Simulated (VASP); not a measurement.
Crystal: MoS2.

```
Mo S
1.0
     3.16900    0.00000    0.00000
    -1.58450    2.74443    0.00000
     0.00000    0.00000   12.32400
Mo S
2 4
Cartesian
  1.5845 0.9148 9.2430
  0.0000 1.8296 3.0810
  1.5845 0.9148 4.6461
  0.0000 1.8296 10.8081
  1.5845 0.9148 1.5159
  0.0000 1.8296 7.6779
```

Base run:

```yaml
Program: VASP 6.6.1
Functional: LDA
Potentials_or_basis: VASP PAW LDA potentials, release 64 (Mo_sv, S)
Cutoff: 520 eV
k_mesh: 10 × 10 × 3
Occupations: fermi-dirac, width 0.05 eV
Spin: no spin polarisation
Hubbard_terms: Mo d U = 4.0 eV
```

Its results: band gap on the k mesh 0.89 eV (least direct gap 1.80 eV); pressure -3.1 GPa; largest force 0.195 eV/Å.

Problem. The run is repeated on the same cell with these changes: hubbard terms from Mo d U = 4.0 eV to none. What comes out?

Solution. Band gap on the k mesh 0.86 eV (least direct gap 1.87 eV); pressure -5.6 GPa; largest force 0.464 eV/Å.

Caveats: the cell stands under tension.

A k mesh can miss the band edges.

Wall-clock times with 6 atoms in the input: LDA single point, 66 s; LDA+U single point, 68 s. They ran on one MPI rank of AMD EPYC 9R45 (Zen 5). Launch command: `mpirun -np 1 vasp_std > vasp.out`. This isn't a like-for-like benchmark. The hosts were shared, so the times are rough.
